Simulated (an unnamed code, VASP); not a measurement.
Two plane-wave programs on TiC

The input INCAR:

```
ALGO = Normal
EDIFF = 1E-6
ENCUT = 520
GGA = PE
ISIF = 2
ISMEAR = 0
LASPH = T
LCHARG = F
LREAL = F
LWAVE = F
NBANDS = 15
NELM = 80
PREC = Accurate
SIGMA = 0.15
```

The input KPOINTS:

```
k-points
0
Gamma
  24 24 24
```

POSCAR

```
TiC
1.0
    0.0000000000      2.1664615256      2.2206230637
    2.1664615256      0.0000000000      2.2206230637
    2.1664615256      2.1664615256      0.0000000000
Ti C
1 1
Direct
    0.0000000000      0.0000000000      0.0000000000
    0.5000000000      0.5000000000      0.5000000000
```

Input for the unnamed code:

```yaml
crystal:
  lattice:
    - [0.0, 2.1664615256, 2.2206230637]
    - [2.1664615256, 0.0, 2.2206230637]
    - [2.1664615256, 2.1664615256, 0.0]
  atoms:
    - { symbol: Ti, position: [0.0, 0.0, 0.0] }
    - { symbol: C, position: [0.5, 0.5, 0.5] }
basis:
  ecutwfc: 420
kpoints:
  mp_grid: { grid: [24, 24, 24] }
hamiltonian:
  xc: pbe
scf:
  occupations: { method: gaussian, width: 0.15 }
output:
  forces: true
  stress: true
  eigenvalues: true
```

Change from the starting cell: strain +0.000 along x and y, +0.025 along z, atoms carried along.

Alike in both runs: task single point; functional PBE; k mesh 24 × 24 × 24; occupations gaussian, width 0.15 eV; no spin polarisation.

|  | VASP | unnamed code |
| --- | --- | --- |
| version | VASP 6.6.1 | unnamed code |
| potentials or method | VASP PAW PBE potentials, release 64 (Ti_sv, C) | scalar-relativistic, plane waves, PAW |
| plane-wave cutoff (eV) | 520 | 420 |
| valence electrons in the cell | 16 | 16 |

|  | VASP | unnamed code | unnamed code less VASP |
| --- | --- | --- | --- |
| gap on the k mesh at the Fermi level (eV) | none | none | - |
| pressure (GPa) | -5.5 | -5.6 | -0.11 |
| traceless stress, the component that is largest in VASP (GPa) | -5.50 | -5.45 | +0.055 |

A gap of «none» marks a metal or a gap that the smearing closes.

Run times:

- unnamed code: 4.8 s of wall time on 2 threads of an Intel Xeon Platinum 8488C (Sapphire Rapids), started by `dft run input.yaml --threads 2 --pin off --max-ram 5120MiB --backend cpu --events-out ev --progress --plain --runs-dir out`.

Each time is that of a single run on a host shared with other jobs, which can slow it. A time includes anything else that the run computed. The unnamed code was a development build. These times show the scale of the cost.
